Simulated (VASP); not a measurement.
# Ti in VASP: notebook

Ti is run at these levels: PBEsol; tasks: single point.

All numbers are computed with VASP 6.6.1; they aren't measurements. Logs are shortened: lines on timing, memory, paths and dates and some standing lists are left out, and cuts for length are marked.

### 1 The cell of the first run

The cell holds a slab with vacuum, 5 atoms: a = 2.902 Å, b = 2.902 Å, c = 25.182 Å, α = 90.00°, β = 90.00°, γ = 120.00°.

### 2 Single point, PBEsol

Input file INCAR:

```
  ALGO = Normal
  DIPOL = 0.5 0.5 0.500
  EDIFF = 1E-6
  ENCUT = 520
  GGA = PS
  IDIPOL = 3
  ISIF = 2
  ISMEAR = -1
  LASPH = T
  LCHARG = T
  LDIPOL = T
  LELF = T
  LREAL = F
  LVACPOTAV = T
  LVHAR = T
  LWAVE = F
  NBANDS = 38
  NELM = 60
  PREC = Accurate
  SIGMA = 0.08
```

Input file KPOINTS:

```
k-points
0
Gamma
  13 13 1
```

Input file POSCAR:

```
Ti
1.0
    2.9016173135      0.0000000000      0.0000000000
   -1.4508086568      2.5128743056      0.0000000000
    0.0000000000      0.0000000000     25.1816000000
Ti
5
Direct
    0.0000000000      0.0000000000      0.3176919192
    0.3333333340      0.6666666660      0.4088459597
    0.0000000000      0.0000000000      0.4999999997
    0.3333333340      0.6666666660      0.5911540403
    0.0000000000      0.0000000000      0.6823080808
```

Potentials or basis: VASP PAW PBE potentials, release 64 (Ti_sv).

Command:

```bash
cat potpaw_PBE.64/Ti_sv/POTCAR > POTCAR
mpirun -np 1 vasp_std > vasp.out
```

OUTCAR:

```text
EDIFF = 1E-6
   ENCUT = 520
   GGA = PS
   ISIF = 2
   ISMEAR = -1
   LASPH = T
   LREAL = F
   NELM = 60
   PREC = Accurate

 ion  position               nearest neighbor table
   1  0.000  0.000  0.318-   2 2.84   2 2.84   2 2.84
   2  0.333  0.667  0.409-   3 2.84   3 2.84   3 2.84   1 2.84   1 2.84   1 2.84
   3  0.000  0.000  0.500-   2 2.84   2 2.84   2 2.84   4 2.84   4 2.84   4 2.84
   4  0.333  0.667  0.591-   5 2.84   5 2.84   3 2.84   3 2.84   5 2.84   3 2.84
   5  0.000  0.000  0.682-   4 2.84   4 2.84   4 2.84

  LATTYP: Found a hexagonal cell.
 ALAT       =     2.9016173135
 C/A-ratio  =     8.6784704113

  Lattice vectors:

 A1 = (   2.9016173135,   0.0000000000,   0.0000000000)
 A2 = (  -1.4508086568,   2.5128743056,   0.0000000000)
 A3 = (   0.0000000000,   0.0000000000,  25.1816000000)

Analysis of symmetry for initial positions (statically):
=====================================================================
 Subroutine PRICEL returns:
 Original cell was already a primitive cell.

 Routine SETGRP: Setting up the symmetry group for a
 hexagonal supercell.

 Subroutine GETGRP returns: Found 12 space group operations
 (whereof 12 operations were pure point group operations)
 out of a pool of 24 trial point group operations.

The static configuration has the point symmetry D_3h.

Analysis of symmetry for dynamics (positions and initial velocities):
=====================================================================
 Subroutine PRICEL returns:
 Original cell was already a primitive cell.

 Routine SETGRP: Setting up the symmetry group for a
 hexagonal supercell.

 Subroutine GETGRP returns: Found 12 space group operations
 (whereof 12 operations were pure point group operations)
 out of a pool of 24 trial point group operations.

The dynamic configuration has the point symmetry D_3h.

 Subroutine INISYM returns: Found 12 space group operations
 (whereof 12 operations are pure point group operations),
 and found     1 'primitive' translations

----------------------------------------------------------------------------------------

                                     Primitive cell

  volume of cell :     183.6091

[... 89 lines left out ...]
   NELM   =     60;   NELMIN=  2; NELMDL= -5     # of ELM steps
   EDIFF  = 0.1E-05   stopping-criterion for ELM
   LREAL  =      F    real-space projection
   EDIFFG = 0.1E-04   stopping-criterion for IOM
   NSW    =      0    number of steps for IOM
   IBRION =     -1    ionic relax: 0-MD 1-quasi-New 2-CG
   NFREE  =      0    steps in history (QN), initial steepest desc. (CG)
   ISIF   =      2    stress and relaxation
   ISYM   =      2    0-nonsym 1-usesym 2-fastsym
   POTIM  = 0.5000    time-step for ionic-motion
   TEBEG  =    0.0;   TEEND  =   0.0 temperature during run
   PSTRESS=    0.0 pullay stress
   NELECT =      60.0000    total number of electrons
   NUPDOWN=      -1.0000    fix difference up-down
   EMIN   =  10.00;   EMAX   =-10.00  energy-range for DOS
   EFERMI =   0.00;   METHOD = LEGACY
   ISMEAR =    -1;   SIGMA  =   0.08  broadening in eV -4-tet -1-fermi 0-gaus
   EFERMI_NEDOS =   21; number of points for ismear=-14 and -15
   IALGO  =     38    algorithm
   IMIX   =      4    mixing-type and parameters
     AMIX     =   0.40;   BMIX     =  1.00
     AMIX_MAG =   1.60;   BMIX_MAG =  1.00
  volume/ion in A,a.u.               =      36.72       247.81
  Fermi-wavevector in a.u.,A,eV,Ry     =   1.127614  2.130882 17.299993  1.271514
  Thomas-Fermi vector in A             =   2.264301
   LORBIT       =      0    0 simple, 1 ext, 2 COOP (PROOUT), +10 PAW based schemes
   GGA     = PS    functional components
   LHFCALC =     F    Hartree Fock is set to
   AEXX    =    0.0000 exact exchange contribution
   IVDW    =     0    specifies the selected vdW correction
   LEPSILON=     F    determine dielectric tensor
   LRPA    =     F    only Hartree local field effects (RPA)
 non-spin polarized calculation
  energy-cutoff  :      520.00
  volume of cell :      183.61
 maximum number of plane-waves:      5025
 NGX is ok and might be reduce to    24

 number of electron      59.9999981 magnetization

 dipolmoment           0.000000      0.000000      0.000000 electrons x Angstroem

 Free energy of the ion-electron system (eV)
  ---------------------------------------------------
  ext. energy  EPLUGINS =         0.00000000
  ---------------------------------------------------
  free energy    TOTEN  =       -39.72190774 eV

  energy without entropy =      -39.52959633  energy(sigma->0) =      -39.62575203

 E-fermi :   1.5760     XC(G=0):  -6.2293

 val. band max:        1.5519959049   @ k =   0.3846   0.2308   0.0000
 cond. band min:       1.5763861852   @ k =   0.3077   0.3077   0.0000
 fundamental gap:      0.0243902803
 Fermi energy:         1.5759610802

 k-point     1 :       0.0000    0.0000    0.0000
  band No.  band energies     occupation
      1     -55.0930      2.00000
      2     -55.0926      2.00000
      3     -54.9077      2.00000
      4     -54.8596      2.00000
      5     -54.7926      2.00000
      6     -31.6803      2.00000
[... 850 lines left out ...]
     37       3.1216      0.00000
     38       3.2419      0.00000

------------------------ aborting loop because EDIFF is reached ----------------------------------------

  FORCE on cell =-STRESS in cart. coord.  units (eV):
  Direction    XX          YY          ZZ          XY          YZ          ZX
  --------------------------------------------------------------------------------------
  -------------------------------------------------------------------------------------
  Total       -1.9001152     -1.9001152     -2.1551666      0.0000000      0.0000000      0.0000000
  in kB      -16.5804493    -16.5804493    -18.8060336      0.0000000      0.0000000      0.0000000
  external PRESSURE =     -17.3223107 kB  Pullay stress =       0.0000000 kB

 VOLUME and BASIS-vectors are now :
 -----------------------------------------------------------------------------
  energy-cutoff  :      520.00
  volume of cell :      183.61
      direct lattice vectors                 reciprocal lattice vectors
     2.901617314  0.000000000  0.000000000     0.344635385  0.198975332  0.000000000
    -1.450808657  2.512874306  0.000000000     0.000000000  0.397950665  0.000000000
     0.000000000  0.000000000 25.181600000     0.000000000  0.000000000  0.039711535

 POSITION                                       TOTAL-FORCE (eV/Angst)
 -----------------------------------------------------------------------------------
      0.00000      0.00000      7.99999        -0.000000      0.000000      0.549079
      0.00000      1.67525     10.29540         0.000000     -0.000000     -0.635088
      0.00000      0.00000     12.59080        -0.000000      0.000000      0.000000
      0.00000      1.67525     14.88620         0.000000     -0.000000      0.635088
      0.00000      0.00000     17.18161        -0.000000      0.000000     -0.549079
 -----------------------------------------------------------------------------------
    total drift:                               -0.000011      0.000006      0.000023

  FREE ENERGIE OF THE ION-ELECTRON SYSTEM (eV)
  ---------------------------------------------------
  free  energy   TOTEN  =       -39.7219077360 eV

  energy  without entropy=      -39.5295963271  energy(sigma->0) =      -39.62575203

 vacuum level on the upper side and lower side of the slab         6.145         6.145
```

OSZICAR:

```text
N       E                     dE             d eps       ncg     rms          rms(c)
DAV:   1     0.772118275364E+03    0.77212E+03   -0.33093E+04  1732   0.169E+03
DAV:   2     0.596600139298E+02   -0.71246E+03   -0.70010E+03  1656   0.534E+02
DAV:   3    -0.286386508992E+02   -0.88299E+02   -0.85681E+02  2690   0.166E+02
[... 23 lines left out ...]
DAV:  27    -0.397219001656E+02   -0.81482E-05   -0.76567E-07  1070   0.733E-03    0.588E-03
DAV:  28    -0.397219028033E+02   -0.26377E-05   -0.61244E-07  1010   0.774E-03    0.188E-03
DAV:  29    -0.397219056414E+02   -0.28381E-05   -0.25088E-07  1012   0.348E-03    0.167E-03
DAV:  30    -0.397219074254E+02   -0.17839E-05   -0.25287E-07   994   0.334E-03    0.905E-04
DAV:  31    -0.397219077360E+02   -0.31061E-06   -0.93460E-08   966   0.254E-03
   1 F= -.39721908E+02 E0= -.39625752E+02  d E =-.192311E+00
```

It took 7.5 min on 1 thread of Intel Xeon Platinum 8259CL at 2.50GHz (Skylake/Cascade Lake), shared host; peak memory 0.37 GiB.

Results:

* Free energy: -39.7219 eV
* Largest force: 0.635 eV/Å
* Band gap on the k mesh: zero (bands 30 and 31 overlap by 1.10 eV)

Forces on the atoms (eV/Å):
```
Ti   0.000  0.000  0.549
Ti   0.000  0.000 -0.635
Ti   0.000  0.000  0.000
Ti   0.000  0.000  0.635
Ti   0.000  0.000 -0.549
```

Caveat: the PAW data sets were made with another functional, which shifts forces and pressure a little.

(Part 1 of 2 ends here.)

The gap in the log of VASP goes by the Fermi energy; the results here count the filled bands.